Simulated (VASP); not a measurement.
# Be16C (a cell with a defect) in VASP: further runs

The runs below take Be16C (a cell with a defect) through single point, with PBEsol.

Everything below comes from runs of VASP 6.6.1. Logs are shortened: lines on timing, memory, paths and dates and some standing lists are left out, and cuts for length are marked.

### Step 1. The cell of the first run

The cell holds a defect, 17 atoms: a = 4.580 Å, b = 3.966 Å, c = 7.177 Å, α = 90.00°, β = 90.00°, γ = 90.00°.

### Step 2. Single point, PBEsol

The input, INCAR:

```
SYSTEM = Be16C
ALGO = Normal ; EDIFF = 1E-7
ENCUT = 520 ; GGA = PS
ISIF = 2 ; ISMEAR = 0
LASPH = .True. ; LCHARG = .True.
LELF = .True. ; LREAL = Auto
LVHAR = .True. ; LWAVE = .False.
NBANDS = 32 ; NELM = 80
PREC = Accurate ; SIGMA = 0.15
```

The input, KPOINTS:

```
k-points
0
Gamma
  5 6 4
  0 0 0
```

The input, POSCAR:

```
Be16C
1.0
   -2.2900000000     -3.9663960000      0.0000000000
    3.4350000000     -1.9831980000      0.0000000000
    0.0000000000      0.0000000000      7.1768600000
Be C
16 1
Direct
    0.7504539369      0.4993879770     -0.0062369624
    0.4802913557      0.3232952940      0.2417535181
    0.7500573562      0.4946893322      0.5187875555
    0.4939482926      0.3388221736      0.7563097778
    0.4940452960     -0.0055172399     -0.0064781095
    0.2503740369      0.8028281986      0.2420743793
    0.4809438438      0.0104223455      0.5075278092
    0.2504909051      0.8360762225      0.7557578691
    0.2505111722      0.4974145833     -0.0063460227
    0.0212176900      0.3240023042      0.2413694903
    0.2503559663      0.5307375418      0.5072197092
    0.0067268478      0.3390329232      0.7563209778
    0.0066342337     -0.0057295292     -0.0064853609
    0.7500569634      0.8387405577      0.2317248004
    0.0204786786      0.0098016887      0.5078859513
    0.7504513156      0.8341669674      0.7560789114
    0.7511748092      0.1678317594      0.3745794062
```

Potentials or basis: VASP PAW PBE potentials, release 64 (Be, C).

Launch:

```console
$ cat potpaw_PBE.64/Be/POTCAR potpaw_PBE.64/C/POTCAR > POTCAR
$ mpirun -np 1 vasp_std > vasp.out
```

OUTCAR:

```text
SYSTEM = Be16C
   EDIFF = 1E-7
   ENCUT = 520
   GGA = PS
   ISIF = 2
   ISMEAR = 0
   LASPH = .True.
   LREAL = Auto
   NELM = 80
   PREC = Accurate

 ion  position               nearest neighbor table
   1  0.750  0.499  0.994-  16 2.16  12 2.16   4 2.17  14 2.17  10 2.28   2 2.28  13 2.29   5 2.29
                             9 2.29   9 2.29   5 2.32  13 2.32
   2  0.480  0.323  0.242-  17 1.68  10 2.10   6 2.17   9 2.18   5 2.21   7 2.28   1 2.28  14 2.29
                             6 2.32  11 2.33
   3  0.750  0.495  0.519-  17 1.66   4 2.16  12 2.16  16 2.17   7 2.28  15 2.29  11 2.29  11 2.30
[... 23 lines left out ...]
  15  0.020  0.010  0.508-  17 1.68   7 2.11  11 2.17   8 2.18  12 2.21  16 2.28  10 2.28   3 2.29
                            11 2.32   6 2.33
  16  0.750  0.834  0.756-   1 2.16  13 2.16   5 2.17   3 2.17  15 2.28   7 2.28  12 2.29   4 2.29
                             8 2.29   8 2.29   4 2.32  12 2.32
  17  0.751  0.168  0.375-   3 1.66  14 1.66  10 1.68   2 1.68  15 1.68   7 1.68

  LATTYP: Found a simple orthorhombic cell.
 ALAT       =     3.9663962620
 B/A-ratio  =     1.1547004875
 C/A-ratio  =     1.8094157835

  Lattice vectors:

 A1 = (  -3.4350000000,   1.9831980000,   0.0000000000)
 A2 = (  -2.2900000000,  -3.9663960000,   0.0000000000)
 A3 = (   0.0000000000,   0.0000000000,   7.1768600000)

Analysis of symmetry for initial positions (statically):
=====================================================================
 Subroutine PRICEL returns:
 Original cell was already a primitive cell.

 Routine SETGRP: Setting up the symmetry group for a
 simple orthorhombic supercell.

 Subroutine GETGRP returns: Found  1 space group operations
 (whereof  1 operations were pure point group operations)
 out of a pool of  8 trial point group operations.

The static configuration has the point symmetry C_1 .

Analysis of symmetry for dynamics (positions and initial velocities):
=====================================================================
 Subroutine PRICEL returns:
 Original cell was already a primitive cell.

 Routine SETGRP: Setting up the symmetry group for a
 simple orthorhombic supercell.

 Subroutine GETGRP returns: Found  1 space group operations
 (whereof  1 operations were pure point group operations)
 out of a pool of  8 trial point group operations.

The dynamic configuration has the point symmetry C_1 .

 Subroutine INISYM returns: Found  1 space group operations
 (whereof  1 operations are pure point group operations),
 and found     1 'primitive' translations

----------------------------------------------------------------------------------------

                                     Primitive cell

  volume of cell :     130.3755

  direct lattice vectors                    reciprocal lattice vectors
    -2.290000000 -3.966396000  0.000000000    -0.109170306 -0.189088533  0.000000000
     3.435000000 -1.983198000  0.000000000     0.218340611 -0.126059022  0.000000000
     0.000000000  0.000000000  7.176860000     0.000000000  0.000000000  0.139336702

  length of vectors
     4.579999697  3.966396262  7.176860000     0.218340626  0.252118027  0.139336702

  position of ions in fractional coordinates (direct lattice)
     0.750453937  0.499387977  0.993763038
     0.480291356  0.323295294  0.241753518
     0.750057356  0.494689332  0.518787555
     0.493948293  0.338822174  0.756309778
     0.494045296  0.994482760  0.993521890
     0.250374037  0.802828199  0.242074379
[... 9 lines left out ...]
     0.750451316  0.834166967  0.756078911
     0.751174809  0.167831759  0.374579406

  ion indices of the primitive-cell ions
   primitive index   ion index
                 1           1
                 2           2
                 3           3
                 4           4
                 5           5
                 6           6
[... 9 lines left out ...]
                16          16
                17          17

----------------------------------------------------------------------------------------

 KPOINTS: k-points

Automatic generation of k-mesh.
 Grid dimensions read from file:
 generate k-points for:    5    6    4

 Generating k-lattice:

  Cartesian coordinates                     Fractional coordinates (reciprocal lattice)
    -0.021834061 -0.037817707  0.000000000     0.200000000  0.000000000  0.000000000
     0.036390102 -0.021009837  0.000000000    -0.000000000  0.166666667  0.000000000
     0.000000000  0.000000000  0.034834175     0.000000000  0.000000000  0.250000000

  Length of vectors
     0.043668125  0.042019671  0.034834175

  Shift w.r.t. Gamma in fractional coordinates (k-lattice)
     0.000000000  0.000000000  0.000000000

 Subroutine IBZKPT returns following result:
 ===========================================

 Found     62 irreducible k-points:

 Following reciprocal coordinates:
            Coordinates               Weight
  0.000000  0.000000  0.000000      1.000000
[... 17 lines left out ...]
 SYSTEM =  Be16C
   PREC   = accura    normal or accurate (medium, high low for compatibility)
   ISTART =      0    job   : 0-new  1-cont  2-samecut
   ICHARG =      2    charge: 1-file 2-atom 10-const
   ISPIN  =      1    spin polarized calculation?
   LNONCOLLINEAR =      F non collinear calculations
   LSORBIT =      F    spin-orbit coupling
   LASPH  =      T    aspherical Exc in radial PAW
   ENCUT  =  520.0 eV  38.22 Ry    6.18 a.u.   8.52  7.37 13.34*2*pi/ulx,y,z
   NELM   =     80;   NELMIN=  2; NELMDL= -5     # of ELM steps
   EDIFF  = 0.1E-06   stopping-criterion for ELM
   LREAL  =      T    real-space projection
   EDIFFG = 0.1E-05   stopping-criterion for IOM
   NSW    =      0    number of steps for IOM
   IBRION =     -1    ionic relax: 0-MD 1-quasi-New 2-CG
   NFREE  =      0    steps in history (QN), initial steepest desc. (CG)
   ISIF   =      2    stress and relaxation
   ISYM   =      2    0-nonsym 1-usesym 2-fastsym
   POTIM  = 0.5000    time-step for ionic-motion
   TEBEG  =    0.0;   TEEND  =   0.0 temperature during run
   PSTRESS=    0.0 pullay stress
   NELECT =      36.0000    total number of electrons
   NUPDOWN=      -1.0000    fix difference up-down
   EMIN   =  10.00;   EMAX   =-10.00  energy-range for DOS
   EFERMI =   0.00;   METHOD = LEGACY
   ISMEAR =     0;   SIGMA  =   0.15  broadening in eV -4-tet -1-fermi 0-gaus
   EFERMI_NEDOS =   21; number of points for ismear=-14 and -15
   IALGO  =     38    algorithm
   IMIX   =      4    mixing-type and parameters
     AMIX     =   0.40;   BMIX     =  1.00
     AMIX_MAG =   1.60;   BMIX_MAG =  1.00
  volume/ion in A,a.u.               =       7.67        51.75
  Fermi-wavevector in a.u.,A,eV,Ry     =   1.066049  2.014540 15.462471  1.136460
  Thomas-Fermi vector in A             =   2.201620
   LORBIT       =      0    0 simple, 1 ext, 2 COOP (PROOUT), +10 PAW based schemes
   GGA     = PS    functional components
   LHFCALC =     F    Hartree Fock is set to
   AEXX    =    0.0000 exact exchange contribution
   IVDW    =     0    specifies the selected vdW correction
   LEPSILON=     F    determine dielectric tensor
   LRPA    =     F    only Hartree local field effects (RPA)
 non-spin polarized calculation
 Gauss-broadening in eV      SIGMA  =   0.15
  energy-cutoff  :      520.00
  volume of cell :      130.38
 maximum number of plane-waves:      3532
 NGX is ok and might be reduce to    36

 number of electron      36.0000000 magnetization

 Free energy of the ion-electron system (eV)
  ---------------------------------------------------
  ext. energy  EPLUGINS =         0.00000000
  ---------------------------------------------------
  free energy    TOTEN  =       -70.17177125 eV

  energy without entropy =      -70.13859113  energy(sigma->0) =      -70.15518119

 E-fermi :   7.3306     XC(G=0): -10.7518

 val. band max:        7.3144521643   @ k =   0.2000   0.1667   0.2500
 cond. band min:       7.3308247022   @ k =   0.0000   0.0000   0.0000
 fundamental gap:      0.0163725379
 Fermi energy:         7.3305635086

 k-point     1 :       0.0000    0.0000    0.0000
  band No.  band energies     occupation
      1      -6.6730      2.00000
      2      -3.2998      2.00000
      3      -2.2599      2.00000
      4      -0.2999      2.00000
      5       0.1299      2.00000
      6       1.3010      2.00000
[... 781 lines left out ...]
     29      12.4826      0.00000
     30      12.9577      0.00000

 [... further k-points ...]

 [bands above 30 left out]

------------------------ aborting loop because EDIFF is reached ----------------------------------------

  FORCE on cell =-STRESS in cart. coord.  units (eV):
  Direction    XX          YY          ZZ          XY          YZ          ZX
  --------------------------------------------------------------------------------------
  -------------------------------------------------------------------------------------
  Total        3.1210829      4.7747148     12.0435173      1.4334110     -1.3790370      2.3833679
  in kB       38.3548123     58.6762025    148.0021077     17.6151068    -16.9469081     29.2890740
  external PRESSURE =      81.6777075 kB  Pullay stress =       0.0000000 kB

 VOLUME and BASIS-vectors are now :
 -----------------------------------------------------------------------------
  energy-cutoff  :      520.00
  volume of cell :      130.38
      direct lattice vectors                 reciprocal lattice vectors
    -2.290000000 -3.966396000  0.000000000    -0.109170306 -0.189088533  0.000000000
     3.435000000 -1.983198000  0.000000000     0.218340611 -0.126059022  0.000000000
     0.000000000  0.000000000  7.176860000     0.000000000  0.000000000  0.139336702

 POSITION                                       TOTAL-FORCE (eV/Angst)
 -----------------------------------------------------------------------------------
     -0.00314     -3.96698      7.13210        -0.006614      0.004792      0.001352
      0.01065     -2.54618      1.73503         0.020183     -0.004006     -0.013685
     -0.01837     -3.95609      3.72327         0.012598     -0.016416      0.009779
      0.03271     -2.63115      5.42793        -0.000559     -0.002368     -0.002493
      2.28468     -3.93184      7.13037        -0.001700      0.003744     -0.006467
      2.18436     -2.58525      1.73733        -0.009466      0.000485      0.009230
[... 9 lines left out ...]
      1.14683     -4.63091      5.42627         0.007767     -0.002906     -0.007504
     -1.14369     -3.31230      2.68830         0.009633      0.011584      0.012572
 -----------------------------------------------------------------------------------
    total drift:                                0.004097     -0.000886      0.004374

  FREE ENERGIE OF THE ION-ELECTRON SYSTEM (eV)
  ---------------------------------------------------
  free  energy   TOTEN  =       -70.1717712527 eV

  energy  without entropy=      -70.1385911312  energy(sigma->0) =      -70.15518119
```

Run time: 11 min. Hardware: 1 thread of Oxide Virtual Turin-like, shared host; peak memory 0.29 GiB.

What came out:

```
Free energy            : -70.1718 eV
Pressure               : 8.2 GPa
Largest force          : 0.030 eV/Å
Band gap on the k mesh : zero (bands 18 and 19 overlap by 1.08 eV)
```

Forces on the atoms (eV/Å):
```
Be  -0.007  0.005  0.001
Be   0.020 -0.004 -0.014
Be   0.013 -0.016  0.010
Be  -0.001 -0.002 -0.002
Be  -0.002  0.004 -0.006
Be  -0.009  0.000  0.009
Be  -0.012  0.023  0.016
Be   0.002 -0.002  0.001
Be  -0.003  0.001  0.002
Be   0.002  0.002  0.001
Be   0.005 -0.008 -0.006
Be  -0.002  0.001  0.000
Be  -0.002 -0.003 -0.009
Be  -0.011 -0.003 -0.014
Be  -0.011 -0.006  0.005
Be   0.008 -0.003 -0.008
C    0.010  0.012  0.013
```

Stress tensor (GPa, compression positive):
```
 3.84  1.76  2.93
 1.76  5.87 -1.69
 2.93 -1.69 14.80
```

Levels at points of the mesh, in eV from the Fermi level:
| k point | band 15 | band 16 | band 17 | band 18 | band 19 | band 20 | band 21 | band 22 |
| --- | --- | --- | --- | --- | --- | --- | --- | --- |
| (0.00, 0.00, 0.00) | -2.24 | -1.21 | -1.00 | 0.00 | 0.54 | 0.68 | 1.59 | 1.66 |
| (0.00, 0.50, 0.00) | -3.18 | -2.58 | -1.92 | -1.05 | 0.38 | 0.45 | 0.96 | 1.18 |
| (0.00, 0.00, 0.50) | -2.29 | -1.82 | -0.84 | 0.02 | 0.23 | 0.73 | 1.85 | 2.02 |
| (0.00, 0.50, 0.50) | -3.49 | -3.33 | -1.61 | -0.65 | 0.98 | 1.00 | 2.17 | 2.47 |

Caveat: the PAW data sets were made with another functional, which shifts forces and pressure a little.

### Step 3. Single point, PBEsol

The input, INCAR:

```
ALGO     = Normal         # electronic algorithm
EDIFF    = 1E-6           # SCF threshold, eV
ENCUT    = 520            # plane-wave cutoff, eV
GGA      = PS             # functional
ISIF     = 2              # what is computed and relaxed
ISMEAR   = 0              # smearing method
LASPH    = True           # aspherical terms in the spheres
LCHARG   = False          # write CHGCAR
LREAL    = Auto         
LWAVE    = False          # write WAVECAR
NBANDS   = 32             # bands
NELM     = 100            # most SCF steps
PREC     = Accurate       # precision mode
SIGMA    = 0.15           # smearing width, eV
```

The input, KPOINTS:

```
k-points
0
Gamma
  5 6 4
```

The input, POSCAR:

```
Be16C
1.0
   -2.2900000000     -3.9663960000      0.0000000000
    3.4350000000     -1.9831980000      0.0000000000
    0.0000000000      0.0000000000      7.1768600000
Be C
16 1
Direct
    0.7499786585      0.4947391249     -0.0180282834
    0.4802226104      0.3230664640      0.2573787069
    0.7497816155      0.4990665785      0.5059458817
    0.4935905822      0.3390462940      0.7433676011
    0.4787334759      0.0093093735     -0.0089180937
    0.2498274811      0.8024624763      0.2568721409
    0.4934033667     -0.0056454133      0.5062059249
    0.2497470091      0.8358395190      0.7433108759
    0.2498136802      0.5303396710     -0.0083477126
    0.0191105810      0.3227903007      0.2572133926
    0.2497681685      0.4971651198      0.5054347009
    0.0060782279      0.3389458061      0.7433715425
    0.0205101962      0.0096863700     -0.0087272164
    0.7499707965      0.8386812382      0.2690042581
    0.0062685707     -0.0055468112      0.5061974309
    0.7497777923      0.8338602824      0.7436204559
    0.7494387373      0.1643969762      0.1240825936
```

Potentials or basis: VASP PAW PBE potentials, release 64 (Be, C).

Launch:

```console
$ cat potpaw_PBE.64/Be/POTCAR potpaw_PBE.64/C/POTCAR > POTCAR
$ mpirun -np 1 vasp_std > vasp.out
```

Wall time 11 min (1 thread of Oxide Virtual Turin-like, shared host); peak memory 0.29 GiB.

Results (log left out):

```yaml
Free_energy: -70.1717 eV
Pressure: 8.2 GPa
Largest_force: 0.030 eV/Å
Band_gap_on_the_k_mesh: zero (bands 18 and 19 overlap by 1.08 eV)
```

Forces in eV/Å, atoms in the order of the input:
```
Be   0.002  0.004 -0.017
Be   0.019  0.007  0.011
Be  -0.008  0.004 -0.010
Be   0.004  0.004 -0.009
Be  -0.007 -0.008  0.001
Be  -0.008  0.007 -0.006
Be   0.000 -0.003 -0.005
Be   0.002 -0.001  0.006
Be   0.010 -0.003  0.014
Be   0.009 -0.024  0.016
Be  -0.003  0.002  0.002
Be   0.000 -0.005 -0.009
Be  -0.009  0.009 -0.008
Be  -0.018  0.015  0.007
Be   0.002  0.003 -0.006
Be   0.007 -0.004  0.001
C   -0.003 -0.006  0.014
```

Stress tensor (GPa, compression positive):
```
 3.83  1.77 -2.94
 1.77  5.88  1.70
-2.94  1.70 14.80
```

Levels at points of the mesh, in eV from the Fermi level:
```
           k point  band 14  band 15  band 16  band 17  band 18  band 19  band 20  band 21  band 22  band 23
(0.00, 0.00, 0.00)    -3.60    -2.24    -1.21    -1.00     0.00     0.54     0.68     1.59     1.66     1.85
(0.00, 0.50, 0.00)    -3.65    -3.18    -2.58    -1.92    -1.05     0.38     0.45     0.96     1.18     2.29
(0.00, 0.00, 0.50)    -3.15    -2.29    -1.82    -0.84     0.03     0.23     0.73     1.85     2.02     2.33
(0.00, 0.50, 0.50)    -4.05    -3.49    -3.33    -1.61    -0.65     0.97     1.00     2.17     2.47     2.52
```

Caveat: the PAW data sets were made with another functional, which shifts forces and pressure a little.

### Step 4. Single point, PBEsol

The input, INCAR:

```
PREC = Accurate ; ENCUT = 520
EDIFF = 1E-6 ; ISMEAR = 0
SIGMA = 0.15 ; LREAL = Auto
LASPH = True ; NELM = 60
ALGO = Normal ; ISIF = 2
LWAVE = False ; LCHARG = True
GGA = PS ; LELF = True
LVHAR = True ; NBANDS = 32
```

The input, KPOINTS:

```
Automatic mesh
0
Gamma
  5 6 4
```

The input, POSCAR:

```
Be16C
1.0
   -2.2900000000     -3.9663960000      0.0000000000
    3.4350000000     -1.9831980000      0.0000000000
    0.0000000000      0.0000000000      7.1768600000
Be C
16 1
Direct
    0.7504540081      0.4993879704     -0.0062369894
    0.4802913146      0.3232952287      0.2417534967
    0.7500573379      0.4946891714      0.5187876035
    0.4939482484      0.3388222675      0.7563097232
    0.4940453405     -0.0055170801     -0.0064780419
    0.2503740988      0.8028281474      0.2420743891
    0.4809438233      0.0104222286      0.5075278046
    0.2504909018      0.8360763217      0.7557578105
    0.2505110963      0.4974146755     -0.0063459507
    0.0212176430      0.3240021550      0.2413694847
    0.2503560863      0.5307375364      0.5072197312
    0.0067268511      0.3390330390      0.7563210095
    0.0066341587     -0.0057294837     -0.0064854268
    0.7500570915      0.8387405355      0.2317247376
    0.0204785928      0.0098017402      0.5078859000
    0.7504512502      0.8341669179      0.7560788423
    0.7511747156      0.1678317609      0.3745794122
```

Launch:

```console
$ cat potpaw_PBE.64/Be/POTCAR potpaw_PBE.64/C/POTCAR > POTCAR
$ mpirun -np 1 vasp_std > vasp.out
```

It took 8.2 min on 1 thread of Oxide Virtual Turin-like, shared host; peak memory 0.28 GiB.

Results (log left out):

| Quantity | Value |
| --- | --- |
| Free energy | -70.1718 eV |
| Pressure | 8.2 GPa |
| Largest force | 0.030 eV/Å |
| Band gap on the k mesh | zero (bands 18 and 19 overlap by 1.08 eV) |

Forces on the atoms (eV/Å):
```
Be  -0.007  0.005  0.001
Be   0.020 -0.004 -0.014
Be   0.012 -0.016  0.010
Be  -0.001 -0.002 -0.002
Be  -0.002  0.004 -0.007
Be  -0.009  0.000  0.009
Be  -0.012  0.023  0.016
Be   0.002 -0.002  0.001
Be  -0.003  0.001  0.002
Be   0.002  0.002  0.001
Be   0.005 -0.008 -0.006
Be  -0.002  0.001  0.000
Be  -0.002 -0.003 -0.009
Be  -0.011 -0.003 -0.014
Be  -0.011 -0.005  0.005
Be   0.008 -0.003 -0.007
C    0.010  0.012  0.013
```

Stress tensor (GPa, compression positive):
```
 3.84  1.76  2.93
 1.76  5.87 -1.69
 2.93 -1.69 14.80
```

Levels at points of the mesh, in eV from the Fermi level:
| k point | band 14 | band 15 | band 16 | band 17 | band 18 | band 19 | band 20 | band 21 | band 22 | band 23 |
| --- | --- | --- | --- | --- | --- | --- | --- | --- | --- | --- |
| (0.00, 0.00, 0.00) | -3.60 | -2.24 | -1.21 | -1.00 | 0.00 | 0.54 | 0.68 | 1.59 | 1.66 | 1.85 |
| (0.00, 0.50, 0.00) | -3.65 | -3.18 | -2.58 | -1.92 | -1.05 | 0.38 | 0.45 | 0.96 | 1.18 | 2.29 |
| (0.00, 0.00, 0.50) | -3.15 | -2.29 | -1.82 | -0.84 | 0.02 | 0.23 | 0.73 | 1.85 | 2.02 | 2.33 |
| (0.00, 0.50, 0.50) | -4.05 | -3.49 | -3.33 | -1.61 | -0.65 | 0.98 | 1.00 | 2.17 | 2.47 | 2.52 |

Caveat: the PAW data sets were made with another functional, which shifts forces and pressure a little.
